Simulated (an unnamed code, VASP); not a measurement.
# Two plane-wave programs on NaF

The input POSCAR:

```
NaF
1.0
    2.6479446205      0.0000000000      0.0000000000
    0.0000000000      2.7934851994      0.0000000000
    0.0000000000      0.0000000000      2.7934851994
Na F
1 1
Direct
    0.0000000000      0.0000000000      0.0000000000
    0.5000000000      0.5000000000      0.5000000000
```

INCAR.step1

```
ALGO     = Normal         # electronic algorithm
EDIFF    = 1E-5           # SCF threshold, eV
ENCUT    = 1250           # plane-wave cutoff, eV
GGA      = PE             # functional
GGA_COMPAT= F            
ISMEAR   = 0              # smearing method
LASPH    = T              # aspherical terms in the spheres
LCHARG   = F              # write CHGCAR
LREAL    = F              # projectors in reciprocal space
LWAVE    = T              # write WAVECAR
NBANDS   = 15             # bands
NELM     = 120            # most SCF steps
PREC     = Accurate       # precision mode
SIGMA    = 0.01           # smearing width, eV
```

File INCAR.step2:

```
ALGO     = Normal         # electronic algorithm
EDIFF    = 1E-6           # SCF threshold, eV
ENCUT    = 1250           # plane-wave cutoff, eV
GGA_COMPAT= F            
ISIF     = 2              # what is computed and relaxed
ISMEAR   = 0              # smearing method
ISTART   = 1            
LASPH    = T              # aspherical terms in the spheres
LCHARG   = F              # write CHGCAR
LMIXTAU  = T            
LREAL    = F              # projectors in reciprocal space
LWAVE    = F              # write WAVECAR
METAGGA  = R2SCAN         # meta-GGA
NBANDS   = 15             # bands
NELM     = 120            # most SCF steps
PREC     = Accurate       # precision mode
SIGMA    = 0.01           # smearing width, eV
```

Contents of KPOINTS:

```
k-points
0
Gamma
  10 10 10
```

Input for the unnamed code:

```yaml
crystal:
  lattice:
    - [2.6479446205, 0.0, 0.0]
    - [0.0, 2.7934851994, 0.0]
    - [0.0, 0.0, 2.7934851994]
  atoms:
    - { symbol: Na, position: [0.0, 0.0, 0.0] }
    - { symbol: F, position: [0.5, 0.5, 0.5] }
kpoints:
  mp_grid: { grid: [10, 10, 10] }
  band_path:
    path: [[0.0, 0.0, 0.0], [0.0, 0.5, 0.0], [0.5, 0.5, 0.0], [0.5, 0.5, 0.5]]
    npoints: 1
hamiltonian:
  xc: r2scan
scf:
  occupations: { method: fixed }
  n_extra_bands: 4
output:
  forces: true
  stress: true
  eigenvalues: true
```

Change from the starting cell: uniaxial_x strain -5.2%.

Alike in both runs: task single point; functional r2SCAN; k mesh 10 × 10 × 10; no spin polarisation.

|  | VASP | unnamed code |
| --- | --- | --- |
| version | VASP 6.6.1 | unnamed code |
| potentials or method | VASP PAW PBE potentials, release 64 (Na_sv, F) | plane waves, PAW |
| plane-wave cutoff (eV) | 1250 | 500 |
| occupations | gaussian, width 0.01 eV | fixed |
| valence electrons in the cell | 16 | 16 |

|  | VASP | unnamed code | unnamed code less VASP |
| --- | --- | --- | --- |
| gap on the k mesh at the Fermi level (eV) | 7.19 | 7.19 | +0.005 |
| pressure (GPa) | 3.8 | 3.7 | -0.06 |
| traceless stress, the component that is largest in VASP (GPa) | 6.68 | 6.68 | +0.001 |

VASP's potentials were made for PBE, not for r2SCAN.
